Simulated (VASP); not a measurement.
# K (Pm-3m) in VASP: a series of runs

Runs on K. Level: PBEsol. Tasks: relaxation of cell and atoms, single point.

Program: VASP 6.6.1. These are calculated values, not measurements. Logs are shortened: lines on timing, memory, paths and dates and some standing lists are left out, and cuts for length are marked.

**1. The cell of the first run**

Symmetry: Pm-3m, No. 221, cubic system. Conventional cell: a = 4.280 Å, b = 4.280 Å, c = 4.280 Å, α = 90.00°, β = 90.00°, γ = 90.00°. K (site symmetry m-3m) has 6 K at 4.28 Å within 5.6 Å.

This isn't the form of K at room conditions, which is bcc.

**2. Relaxation of cell and atoms, PBEsol, target pressure 20 GPa, at which the enthalpy is minimised**

Contents of INCAR:

```
SYSTEM = K
PREC = Accurate
ENCUT = 500
EDIFF = 1E-7
ISMEAR = 0
SIGMA = 0.05
LREAL = .False.
LASPH = .True.
NELM = 120
ALGO = Normal
ISIF = 3
LWAVE = .False.
LCHARG = .False.
GGA = PS
IBRION = 2
NSW = 60
EDIFFG = -0.02
PSTRESS = 200.0
GGA_COMPAT = .False.
NELMIN = 4
```

Contents of KPOINTS:

```
Automatic mesh
0
Gamma
  10 10 10
  0 0 0
```

Contents of POSCAR:

```
K
1.0
    4.2800000000      0.0000000000      0.0000000000
    0.0000000000      4.2800000000      0.0000000000
    0.0000000000      0.0000000000      4.2800000000
K
1
Direct
    0.0000000000      0.0000000000      0.0000000000
```

Potentials or basis: VASP PAW PBE potentials, release 64 (K_sv).

On the command line:

```
cat potpaw_PBE.64/K_sv/POTCAR > POTCAR
mpirun -np 1 vasp_std > vasp.out
```

OUTCAR:

```text
SYSTEM = K
   PREC = Accurate
   ENCUT = 500
   EDIFF = 1E-7
   ISMEAR = 0
   LREAL = .False.
   LASPH = .True.
   NELM = 120
   ISIF = 3
   GGA = PS
   IBRION = 2
   NSW = 60
   EDIFFG = -0.02
   PSTRESS = 200.0
   NELMIN = 4

 ion  position               nearest neighbor table
   1  0.000  0.000  0.000-

  LATTYP: Found a simple cubic cell.
 ALAT       =     4.2800000000

  Lattice vectors:

 A1 = (   4.2800000000,   0.0000000000,   0.0000000000)
 A2 = (   0.0000000000,   4.2800000000,   0.0000000000)
 A3 = (   0.0000000000,   0.0000000000,   4.2800000000)

Analysis of symmetry for initial positions (statically):
=====================================================================
 Subroutine PRICEL returns:
 Original cell was already a primitive cell.

 Routine SETGRP: Setting up the symmetry group for a
 simple cubic supercell.

 Subroutine GETGRP returns: Found 48 space group operations
 (whereof 48 operations were pure point group operations)
 out of a pool of 48 trial point group operations.

The static configuration has the point symmetry O_h .

Analysis of symmetry for dynamics (positions and initial velocities):
=====================================================================
 Subroutine PRICEL returns:
 Original cell was already a primitive cell.

 Routine SETGRP: Setting up the symmetry group for a
 simple cubic supercell.

 Subroutine GETGRP returns: Found 48 space group operations
 (whereof 48 operations were pure point group operations)
 out of a pool of 48 trial point group operations.

The dynamic configuration has the point symmetry O_h .

 Subroutine INISYM returns: Found 48 space group operations
 (whereof 48 operations are pure point group operations),
 and found     1 'primitive' translations

----------------------------------------------------------------------------------------

                                     Primitive cell

  volume of cell :      78.4028

  direct lattice vectors                    reciprocal lattice vectors
     4.280000000  0.000000000  0.000000000     0.233644860  0.000000000  0.000000000
     0.000000000  4.280000000  0.000000000     0.000000000  0.233644860  0.000000000
     0.000000000  0.000000000  4.280000000     0.000000000  0.000000000  0.233644860

  length of vectors
     4.280000000  4.280000000  4.280000000     0.233644860  0.233644860  0.233644860

  position of ions in fractional coordinates (direct lattice)
     0.000000000  0.000000000  0.000000000

  ion indices of the primitive-cell ions
   primitive index   ion index
                 1           1

----------------------------------------------------------------------------------------

 KPOINTS: Automatic mesh

Automatic generation of k-mesh.
 Grid dimensions read from file:
 generate k-points for:   10   10   10

 Generating k-lattice:

  Cartesian coordinates                     Fractional coordinates (reciprocal lattice)
     0.023364486  0.000000000  0.000000000     0.100000000  0.000000000  0.000000000
     0.000000000  0.023364486  0.000000000     0.000000000  0.100000000  0.000000000
     0.000000000  0.000000000  0.023364486     0.000000000  0.000000000  0.100000000

  Length of vectors
     0.023364486  0.023364486  0.023364486

  Shift w.r.t. Gamma in fractional coordinates (k-lattice)
     0.000000000  0.000000000  0.000000000

 Subroutine IBZKPT returns following result:
 ===========================================

 Found     56 irreducible k-points:

 Following reciprocal coordinates:
            Coordinates               Weight
  0.000000  0.000000  0.000000      1.000000
  0.100000  0.000000  0.000000      6.000000
  0.200000  0.000000  0.000000      6.000000
  0.300000  0.000000  0.000000      6.000000
  0.400000  0.000000  0.000000      6.000000
  0.500000  0.000000  0.000000      3.000000
[... 16 lines left out ...]
  0.200000  0.100000  0.100000     24.000000
  0.300000  0.100000  0.100000     24.000000
 [... further k-points ...]
   k-points           NKPTS =     56   k-points in BZ     NKDIM =     56   number of bands    NBANDS=      8
   number of dos      NEDOS =    301   number of ions     NIONS =      1
   total plane-waves  NPLWV =  32768
   dimension x,y,z NGX =    32 NGY =   32 NGZ =   32
   dimension x,y,z NGXF=    64 NGYF=   64 NGZF=   64
   ions per type =               1
   NGX,Y,Z   is equivalent  to a cutoff of  12.43, 12.43, 12.43 a.u.
   NGXF,Y,Z  is equivalent  to a cutoff of  24.86, 24.86, 24.86 a.u.
 SYSTEM =  K
   PREC   = accura    normal or accurate (medium, high low for compatibility)
   ISTART =      0    job   : 0-new  1-cont  2-samecut
   ICHARG =      2    charge: 1-file 2-atom 10-const
   ISPIN  =      1    spin polarized calculation?
   LNONCOLLINEAR =      F non collinear calculations
   LSORBIT =      F    spin-orbit coupling
   LASPH  =      T    aspherical Exc in radial PAW
   ENCUT  =  500.0 eV  36.75 Ry    6.06 a.u.   7.80  7.80  7.80*2*pi/ulx,y,z
   NELM   =    120;   NELMIN=  4; NELMDL= -5     # of ELM steps
   EDIFF  = 0.1E-06   stopping-criterion for ELM
   LREAL  =      F    real-space projection
   EDIFFG = -.2E-01   stopping-criterion for IOM
   NSW    =     60    number of steps for IOM
   IBRION =      2    ionic relax: 0-MD 1-quasi-New 2-CG
   NFREE  =      1    steps in history (QN), initial steepest desc. (CG)
   ISIF   =      3    stress and relaxation
   ISYM   =      2    0-nonsym 1-usesym 2-fastsym
   POTIM  = 0.5000    time-step for ionic-motion
   TEBEG  =    0.0;   TEEND  =   0.0 temperature during run
   PSTRESS=  200.0 pullay stress
   NELECT =       9.0000    total number of electrons
   NUPDOWN=      -1.0000    fix difference up-down
   EMIN   =  10.00;   EMAX   =-10.00  energy-range for DOS
   EFERMI =   0.00;   METHOD = LEGACY
   ISMEAR =     0;   SIGMA  =   0.05  broadening in eV -4-tet -1-fermi 0-gaus
   EFERMI_NEDOS =   21; number of points for ismear=-14 and -15
   IALGO  =     38    algorithm
   IMIX   =      4    mixing-type and parameters
     AMIX     =   0.40;   BMIX     =  1.00
     AMIX_MAG =   1.60;   BMIX_MAG =  1.00
  volume/ion in A,a.u.               =      78.40       529.09
  Fermi-wavevector in a.u.,A,eV,Ry     =   0.795631  1.503525  8.612886  0.633029
  Thomas-Fermi vector in A             =   1.901997
   LORBIT       =      0    0 simple, 1 ext, 2 COOP (PROOUT), +10 PAW based schemes
   GGA     = PS    functional components
   LHFCALC =     F    Hartree Fock is set to
   AEXX    =    0.0000 exact exchange contribution
   IVDW    =     0    specifies the selected vdW correction
   LEPSILON=     F    determine dielectric tensor
   LRPA    =     F    only Hartree local field effects (RPA)
 conjugate gradient relaxation of ions
 non-spin polarized calculation
 Gauss-broadening in eV      SIGMA  =   0.05
  energy-cutoff  :      500.00
  volume of cell :       78.40
 maximum number of plane-waves:      2008
 NGX is ok and might be reduce to    32

--------------------------------------- Ionic step        1  -------------------------------------------

 number of electron       9.0000000 magnetization

 Free energy of the ion-electron system (eV)
  ---------------------------------------------------
  ext. energy  EPLUGINS =         0.00000000
  ---------------------------------------------------
  free energy    TOTEN  =        -1.02561531 eV

  energy without entropy =       -1.02441950  energy(sigma->0) =       -1.02501741

 E-fermi :  -0.2251     XC(G=0):  -5.5338

 val. band max:       -0.2813051081   @ k =   0.4000   0.2000   0.2000
 cond. band min:      -0.2171701912   @ k =   0.5000   0.1000   0.0000
 fundamental gap:      0.0641349169
 Fermi energy:        -0.2251231856

 k-point     1 :       0.0000    0.0000    0.0000
  band No.  band energies     occupation
      1     -32.4692      2.00000
      2     -15.9685      2.00000
      3     -15.9685      2.00000
      4     -15.9685      2.00000
      5      -2.3517      2.00000
      6       2.6159      0.00000
      7       2.6159      0.00000
      8       5.9334      0.00000
[... 975 lines left out ...]
  FREE ENERGIE OF THE ION-ELECTRON SYSTEM (eV)
  ---------------------------------------------------
  free  energy   TOTEN  =         0.6008837539 eV

  energy  without entropy=        0.6023530694  energy(sigma->0) =        0.60161841

  enthalpy is  TOTEN    =         3.5359987664 eV   P V=        2.9351150125

--------------------------------------- Ionic step        6  -------------------------------------------

 number of electron       9.0000000 magnetization

 Free energy of the ion-electron system (eV)
  ---------------------------------------------------
  ext. energy  EPLUGINS =         0.00000000
  ---------------------------------------------------
  free energy    TOTEN  =         0.57267808 eV

  energy without entropy =        0.57437061  energy(sigma->0) =        0.57352435

 E-fermi :   3.8350     XC(G=0):  -9.4807

 val. band max:        3.8101588150   @ k =   0.4000   0.3000   0.1000
 cond. band min:       3.8604999011   @ k =   0.3000   0.3000   0.1000
 fundamental gap:      0.0503410861
 Fermi energy:         3.8349742196

 k-point     1 :       0.0000    0.0000    0.0000
  band No.  band energies     occupation
      1     -28.9655      2.00000
      2     -11.2588      2.00000
      3     -11.2588      2.00000
      4     -11.2588      2.00000
      5       0.8782      2.00000
      6       5.9141      0.00000
      7       5.9141      0.00000
      8      13.8304      0.00000
[... 275 lines left out ...]
 POSITION                                       TOTAL-FORCE (eV/Angst)
 -----------------------------------------------------------------------------------
      2.87391     -0.00000     -0.00000         0.000000     -0.000000      0.000000
 -----------------------------------------------------------------------------------
    total drift:                                0.000000     -0.000000     -0.000000

  FREE ENERGIE OF THE ION-ELECTRON SYSTEM (eV)
  ---------------------------------------------------
  free  energy   TOTEN  =         0.5726780819 eV

  energy  without entropy=        0.5743706098  energy(sigma->0) =        0.57352435

  enthalpy is  TOTEN    =         3.5357157085 eV   P V=        2.9630376266

 reached required accuracy - stopping structural energy minimisation
```

Wall time 85 s (1 thread of Intel Xeon (Emerald Rapids), shared host); peak memory 0.21 GiB.

Results:

* Free energy: 0.5727 eV
* Relaxed volume: 23.74 Å³/atom
* Relaxed cell: a = 2.874 Å, b = 2.874 Å, c = 2.874 Å, α = 90.00°, β = 90.00°, γ = 90.00°
* Space group after relaxing (to 0.1 Å): Pm-3m (No. 221)
* Energy change on relaxing (the run minimises the enthalpy): +1598.3 meV/atom
* Ionic steps: 6
* Pressure after relaxing: 19.9 GPa
* Band gap on the k mesh: zero (an odd number of electrons rules out a gap without spin polarisation)

The path:
| step | energy change (eV) | largest force (eV/Å) | pressure (GPa) | volume (Å³) |
| --- | --- | --- | --- | --- |
| 1 | 0.0000 | 0.0000 | -0.10 | 78.40 |
| 2 | 5.1064 | 0.0000 | 131.21 | 11.38 |
| 3 | 1.3818 | 0.0000 | 16.87 | 25.64 |
| 4 | 1.4998 | 0.0000 | 18.33 | 24.56 |
| 5 | 1.6265 | 0.0000 | 20.48 | 23.51 |
| 6 | 1.5983 | 0.0000 | 19.94 | 23.74 |

Final structure:
```
K
1.0
     2.87391    0.00000    0.00000
     0.00000    2.87391    0.00000
     0.00000    0.00000    2.87391
K
1
Direct
  0.00000 0.00000 0.00000
```

Levels at points of the mesh, in eV from the Fermi level:
```
           k point  band 3  band 4  band 5  band 6  band 7  band 8
(0.00, 0.00, 0.00)  -15.09  -15.09   -2.96    2.08    2.08   10.00
(0.50, 0.00, 0.00)  -14.87  -14.87    1.18    1.99    3.30    6.22
(0.50, 0.50, 0.00)  -16.90  -14.66   -1.14    3.86    7.19    7.19
(0.50, 0.50, 0.50)  -16.51  -16.51    1.14    1.14    1.14    6.52
```

Caveat: the cell is relaxed towards a set pressure, so the run minimises the enthalpy, not the energy; the volume moved by over 15 % at a fixed basis, so the end points are rough; the PAW data sets were made with another functional, which shifts forces and pressure a little.

**3. Single point, PBEsol**

This run uses another cell than the first one, of 17.93 Å³/atom.

Contents of INCAR:

```
ALGO = Normal
EDIFF = 1E-6
ENCUT = 500
GGA = PS
GGA_COMPAT = False
ISIF = 2
ISMEAR = 0
LASPH = True
LCHARG = True
LELF = True
LREAL = False
LVHAR = True
LWAVE = False
NBANDS = 10
NELM = 120
PREC = Accurate
SIGMA = 0.05
```

Contents of KPOINTS:

```
k-points
0
Gamma
  10 10 10
```

Contents of POSCAR:

```
K
1.0
    2.6171652698      0.0000000000      0.0000000000
    0.0000000000      2.6171652698      0.0000000000
    0.0000000000      0.0000000000      2.6171652698
K
1
Direct
    0.0000000000      0.0000000000      0.0000000000
```

Potentials or basis: VASP PAW PBE potentials, release 64 (K_sv).

On the command line:

```
cat potpaw_PBE.64/K_sv/POTCAR > POTCAR
mpirun -np 1 vasp_std > vasp.out
```

Wall time 5.8 s (1 thread of Intel Xeon 8481C, shared host); peak memory 0.13 GiB.

Results (log left out):

```yaml
Free_energy: 1.4984 eV
Pressure: 31.4 GPa
Band_gap_on_the_k_mesh: zero (an odd number of electrons rules out a gap without spin polarisation)
```

Levels at points of the mesh, in eV from the Fermi level:
```tsv
k point	band 2	band 3	band 4	band 5	band 6	band 7	band 8	band 9
(0.00, 0.00, 0.00)	-14.81	-14.81	-14.81	-2.38	1.42	1.42	11.51	11.51
(0.50, 0.00, 0.00)	-18.80	-14.38	-14.38	2.07	2.90	3.40	6.59	6.59
(0.50, 0.50, 0.00)	-17.92	-17.92	-14.00	-2.36	4.33	7.82	7.82	9.82
(0.50, 0.50, 0.50)	-17.20	-17.20	-17.20	0.35	0.35	0.35	7.06	14.94
```

Caveat: the cell stands under pressure; the PAW data sets were made with another functional, which shifts forces and pressure a little.

**4. Relaxation of cell and atoms, PBEsol**

Contents of INCAR:

```
PREC = Accurate
ENCUT = 500
EDIFF = 1E-7
ISMEAR = 0
SIGMA = 0.05
LREAL = False
LASPH = True
NELM = 120
ALGO = Normal
ISIF = 3
LWAVE = False
LCHARG = False
GGA = PS
IBRION = 2
NSW = 60
EDIFFG = -0.02
GGA_COMPAT = False
NELMIN = 4
```

Contents of KPOINTS:

```
regular mesh
0
Gamma
  10 10 10
```

Contents of POSCAR:

```
K
1.0
    4.2800000000      0.0000000000      0.0000000000
    0.0000000000      4.2800000000      0.0000000000
    0.0000000000      0.0000000000      4.2800000000
K
1
Direct
    0.0000000000      0.0000000000      0.0000000000
```

On the command line:

```
cat potpaw_PBE.64/K_sv/POTCAR > POTCAR
mpirun -np 1 vasp_std > vasp.out
```

It took 35 s on 1 thread of Intel Xeon 8481C, shared host; peak memory 0.19 GiB.

The run converged. Its results:

| Item | Value |
| --- | --- |
| Free energy | -1.0264 eV |
| Relaxed volume | 76.24 Å³/atom |
| Relaxed cell | a = 4.240 Å, b = 4.240 Å, c = 4.240 Å, α = 90.00°, β = 90.00°, γ = 90.00° |
| Space group after relaxing (to 0.1 Å) | Pm-3m (No. 221) |
| Energy gained by relaxing | 0.8 meV/atom |
| Ionic steps | 3 |
| Pressure after relaxing | 0.0 GPa |
| Band gap on the k mesh | zero (an odd number of electrons rules out a gap without spin polarisation) |

The path:
| step | energy change (eV) | largest force (eV/Å) | pressure (GPa) | volume (Å³) |
| --- | --- | --- | --- | --- |
| 1 | 0.0000 | 0.0000 | -0.10 | 78.40 |
| 2 | -0.0003 | 0.0000 | -0.08 | 77.86 |
| 3 | -0.0008 | 0.0000 | -0.02 | 76.24 |

Final structure:
```xyz
1
Lattice="4.2403 0.0000 0.0000 0.0000 4.2403 0.0000 0.0000 0.0000 4.2403" Properties=species:S:1:pos:R:3 pbc="T T T"
K     0.0000    0.0000    0.0000
```

Levels at points of the mesh, in eV from the Fermi level:
```tsv
k point	band 2	band 3	band 4	band 5	band 6	band 7
(0.00, 0.00, 0.00)	-15.73	-15.73	-15.73	-2.17	2.84	2.84
(0.50, 0.00, 0.00)	-15.83	-15.72	-15.72	-0.09	0.13	3.46
(0.50, 0.50, 0.00)	-15.82	-15.82	-15.71	1.06	2.08	2.17
(0.50, 0.50, 0.50)	-15.81	-15.81	-15.81	2.24	2.24	2.24
```

Caveat: the PAW data sets were made with another functional, which shifts forces and pressure a little.

**5. Relaxation of cell and atoms, PBEsol, target pressure 10 GPa, at which the enthalpy is minimised**

Contents of INCAR:

```
PREC     = Accurate       # precision mode
ENCUT    = 500            # plane-wave cutoff, eV
EDIFF    = 1E-7           # SCF threshold, eV
ISMEAR   = 0              # smearing method
SIGMA    = 0.05           # smearing width, eV
LREAL    = False          # projectors in reciprocal space
LASPH    = True           # aspherical terms in the spheres
NELM     = 120            # most SCF steps
ALGO     = Normal         # electronic algorithm
ISIF     = 3              # what is computed and relaxed
LWAVE    = False          # write WAVECAR
LCHARG   = False          # write CHGCAR
GGA      = PS             # functional
IBRION   = 2              # ionic algorithm
NSW      = 60             # ionic steps
EDIFFG   = -0.02          # ionic threshold
PSTRESS  = 100.0        
GGA_COMPAT= False        
NELMIN   = 4
```

Contents of KPOINTS:

```
Automatic mesh
0
Gamma
  10 10 10
```

POSCAR is that of step 4.

On the command line:

```
cat potpaw_PBE.64/K_sv/POTCAR > POTCAR
mpirun -np 1 vasp_std > vasp.out
```

It took 2.7 min on 1 thread of Intel Xeon 8481C, shared host; peak memory 0.2 GiB.

The run converged. Its results:

| Quantity | Value |
| --- | --- |
| Free energy | -0.3084 eV |
| Relaxed volume | 33.87 Å³/atom |
| Relaxed cell | a = 3.235 Å, b = 3.235 Å, c = 3.235 Å, α = 90.00°, β = 90.00°, γ = 90.00° |
| Space group after relaxing (to 0.1 Å) | Pm-3m (No. 221) |
| Energy change on relaxing (the run minimises the enthalpy) | +717.2 meV/atom |
| Ionic steps | 18 |
| Pressure after relaxing | 10.0 GPa |
| Band gap on the k mesh | zero (an odd number of electrons rules out a gap without spin polarisation) |

The path:
```csv
step,energy change (eV),largest force (eV/Å),pressure (GPa),volume (Å³)
1,0.0000,0.0000,-0.10,78.40
2,0.6707,0.0000,9.42,34.64
3,0.7055,0.0000,9.83,34.06
4,0.7056,0.0000,9.83,34.06
5,0.7058,0.0000,9.84,34.05
6,0.7058,0.0000,9.84,34.05
7,0.7059,0.0000,9.84,34.05
8,0.7059,0.0000,9.84,34.05
9,0.7059,0.0000,9.84,34.05
10,0.7059,0.0000,9.84,34.05
11,0.7059,0.0000,9.84,34.05
12,0.7060,0.0000,9.84,34.05
13,0.7062,0.0000,9.84,34.05
14,0.7066,0.0000,9.84,34.04
15,0.7073,0.0000,9.85,34.03
16,0.7087,0.0000,9.87,34.01
17,0.7115,0.0000,9.90,33.96
18,0.7172,0.0000,9.96,33.87
```

Final structure:
```xyz
1
Lattice="3.2354 0.0000 0.0000 0.0000 3.2354 0.0000 0.0000 0.0000 3.2354" Properties=species:S:1:pos:R:3 pbc="T T T"
K     0.0000    0.0000    0.0000
```

Levels at points of the mesh, in eV from the Fermi level:
```tsv
k point	band 1	band 2	band 3	band 4	band 5	band 6	band 7	band 8
(0.00, 0.00, 0.00)	-32.33	-15.39	-15.39	-15.39	-3.12	2.50	2.50	8.45
(0.50, 0.00, 0.00)	-32.21	-16.41	-15.30	-15.30	0.42	0.79	3.47	5.66
(0.50, 0.50, 0.00)	-32.09	-16.22	-16.22	-15.21	-0.17	3.25	4.80	4.80
(0.50, 0.50, 0.50)	-31.98	-16.06	-16.06	-16.06	1.68	1.68	1.68	5.70
```

Caveat: the cell is relaxed towards a set pressure, so the run minimises the enthalpy, not the energy; the volume moved by over 15 % at a fixed basis, so the end points are rough; the PAW data sets were made with another functional, which shifts forces and pressure a little.

**6. The runs side by side**

| task | cell | gap on the mesh (eV) | pressure (GPa) |
| --- | --- | --- | --- |
| relaxation of cell and atoms | relaxed to 20 GPa from a = 4.280 Å, 1 atom | none | 19.9 |
| single point | a = 2.617 Å, 1 atom | none | 31.4 |
| relaxation of cell and atoms | relaxed from a = 4.280 Å, 1 atom | none | 0.0 |
| relaxation of cell and atoms | relaxed to 10 GPa from a = 4.280 Å, 1 atom | none | 10.0 |

Alike in all rows: level PBEsol; potentials or basis VASP PAW PBE potentials, release 64 (K_sv); no spin polarisation; k mesh 10 × 10 × 10; cutoff (eV) 500; smearing gaussian 0.05 eV.

Caveats: the PAW data sets were made with another functional, which shifts forces and pressure a little; the cell is relaxed towards a set pressure, so the run minimises the enthalpy, not the energy (at least some runs); the volume moved by over 15 % at a fixed basis, so the end points are rough (at least some runs); the cell stands under pressure (at least some runs).

Absolute energies hang on the potentials; compare differences alone.

The gap in the log of VASP goes by the Fermi energy; the results here count the filled bands.